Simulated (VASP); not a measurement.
Here is a VASP 6.6.1 calculation.

Contents of INCAR:

```
  PREC = Accurate
  ENCUT = 500
  EDIFF = 1E-6
  ISMEAR = 0
  SIGMA = 0.02
  LREAL = False
  LASPH = True
  NELM = 120
  ALGO = Normal
  ISIF = 2
  LWAVE = False
  LCHARG = False
  GGA = PE
  NBANDS = 16
  GGA_COMPAT = False
```

File KPOINTS:

```
regular mesh
0
Gamma
  8 8 6
```

POSCAR

```
AlBAs2
1.0
    3.6799797958      0.0000000000      0.0000000000
    0.0000000000      3.6799797958      0.0000000000
    0.0000000000      0.0000000000      5.4595852868
Al B As
1 1 2
Direct
    0.5000000000      0.5000000000      0.5000000000
    0.0000000000      0.0000000000      0.0000000000
    0.0000000000      0.5000000000      0.2116864427
    0.5000000000      0.0000000000      0.7883135573
```

Potentials or basis: VASP PAW PBE potentials, release 64 (Al, B, As).

Run with:

```console
$ cat potpaw_PBE.64/Al/POTCAR potpaw_PBE.64/B/POTCAR potpaw_PBE.64/As/POTCAR > POTCAR
$ mpirun -np 1 vasp_std > vasp.out
```

Problem. What does it give for the pressure?

Solution. 0.3 GPa.

Problem. Estimate the band gap on the k mesh.

Solution. 0.62 eV (least direct gap 0.73 eV).

Forces in eV/Å, atoms in the order of the input:
```
Al   0.000  0.000  0.000
B    0.000  0.000  0.000
As   0.000  0.000  0.002
As   0.000  0.000 -0.002
```

Caveat: semilocal functionals underestimate gaps, and a narrow one can read as zero. A k mesh can miss the band edges.

The PBE single point behind this (4 atoms in its input) took 51 s of wall time on one MPI rank of Intel Xeon 8481C. The host was shared with other jobs, which can slow a run.
